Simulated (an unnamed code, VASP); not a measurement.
## One calculation of Cu2NiO3, two programs

```
CELL_PARAMETERS angstrom
2.70540 0.00000 0.00000
0.00000 2.70540 0.00000
0.00000 0.00000 8.19097
ATOMIC_POSITIONS crystal
Cu 0.50000 0.50000 0.32482
Cu 0.50000 0.50000 0.67518
Ni 0.50000 0.50000 0.00000
O 0.00000 0.00000 0.83907
O 0.00000 0.00000 0.16093
O 0.00000 0.00000 0.50000
```

Change from the starting cell: species swapped into the Li3Tl2Cd type (P4/mmm, No. 123).

Alike in both runs: task relaxation of cell and atoms; functional PBE; k mesh 6 × 6 × 2; occupations gaussian, width 0.1 eV; collinear spin.

|  | VASP | unnamed code |
| --- | --- | --- |
| version | VASP 6.6.1 | unnamed code |
| potentials or method | VASP PAW PBE potentials, release 64 (Cu, Ni, O) | scalar-relativistic, plane waves, PAW |
| plane-wave cutoff (eV) | 600 | 420 |
| valence electrons in the cell | 50 | 74 |

```csv
,VASP,unnamed code,unnamed code less VASP
"gap on the k mesh at the Fermi level, each at its own relaxed structure (eV)",none,none,-
net moment per atom (μB),0.27,0.27,0.000
size of the moment on the site where the two differ most (μB),1.39,1.43,+0.042
relaxed volume (Å³/atom),9.12,9.11,-0.014
relaxed length of the cell vector where the two differ most in proportion (Å),2.626,2.624,-0.0018
```

Site moments also hang on the region over which each program counts them. A gap of «none» marks a metal or a gap that the smearing closes. VASP's potentials hold 50 valence electrons a cell and the unnamed code's 74, so a difference there can come from the potentials and not from the codes.

The k mesh is coarse, so the values compare programs but aren't converged.

Run times:

- unnamed code: 193 s of wall time on 1 thread of an Intel Xeon at 2.5 GHz (Skylake/Cascade Lake), started by `dft run input.yaml --threads 1 --pin off --max-ram 2560MiB --backend cpu --events-out ev --progress --plain --runs-dir out`.

Each time is that of a single run on a shared host, so it is rough. The unnamed code's time covers its whole relaxation, of 7 steps. The unnamed code was a development build. These times show the scale of the cost.
